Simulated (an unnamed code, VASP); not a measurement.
## One calculation of Pt, two programs

File INCAR:

```
ALGO = Fast
EDIFF = 1E-6
ENCUT = 520
GGA = PS
ISIF = 2
ISMEAR = 0
LASPH = T
LCHARG = F
LREAL = F
LWAVE = F
NBANDS = 17
NELM = 60
PREC = Accurate
SIGMA = 0.15
```

The input KPOINTS:

```
k-points
0
Gamma
  18 18 10
```

Contents of POSCAR:

```
Pt
1.0
    2.7606656158      0.0000000000     -0.1035249606
   -1.3803328079      2.3908065546      0.0517624803
   -0.1797050250      0.0000000000      4.7921340000
Pt
2
Direct
    0.6666666667      0.3333333333      0.7500000000
    0.3333333333      0.6666666667      0.2500000000
```

Input for the unnamed code:

```yaml
crystal:
  lattice:
    - [2.7606656158, 0.0, -0.1035249606]
    - [-1.3803328079, 2.3908065546, 0.0517624803]
    - [-0.179705025, 0.0, 4.792134]
  atoms:
    - { symbol: Pt, position: [0.6666666667, 0.3333333333, 0.75] }
    - { symbol: Pt, position: [0.3333333333, 0.6666666667, 0.25] }
basis:
  ecutwfc: 420
kpoints:
  mp_grid: { grid: [18, 18, 10] }
hamiltonian:
  xc: pbesol
scf:
  occupations: { method: gaussian, width: 0.15 }
output:
  forces: true
  stress: true
  eigenvalues: true
```

Change from the starting cell: strain -0.0750 x Voigt [0, 0, 0, 0, 1, 0], atoms carried along.

Alike in both runs: task single point; functional PBEsol; k mesh 18 × 18 × 10; occupations gaussian, width 0.15 eV; no spin polarisation.

|  | VASP | unnamed code |
| --- | --- | --- |
| version | VASP 6.6.1 | unnamed code |
| potentials or method | VASP PAW PBE potentials, release 64 (Pt) | scalar-relativistic, plane waves, PAW |
| plane-wave cutoff (eV) | 520 | 420 |
| valence electrons in the cell | 20 | 36 |

```tsv
	VASP	unnamed code	unnamed code less VASP
gap on the k mesh at the Fermi level (eV)	none	none	-
pressure (GPa)	-10.6	-10.2	+0.38
traceless stress, the component that is largest in VASP (GPa)	1.00	1.00	+0.002
rms of the force components (eV/Å)	0.017	0.016	-0.0002
```

VASP's potentials were made for PBE, not for PBEsol. Atom by atom the forces differ by 0.000 eV/Å (rms over components). A gap of «none» marks a metal or a gap that the smearing closes. VASP's potentials hold 20 valence electrons a cell and the unnamed code's 36, so a difference there can come from the potentials and not from the codes.

Spin-orbit coupling is off throughout.

Run times:

- unnamed code: 49 s of wall time on 1 thread of an Intel Xeon at 2.5 GHz (Skylake/Cascade Lake), started by `dft run input.yaml --threads 1 --pin off --max-ram 2560MiB --backend cpu --events-out ev --progress --plain --runs-dir out`.

Each run was timed once on a shared host, so it is rough. A time includes anything else that the run computed. The unnamed code was a development build. These times show the scale of the cost.
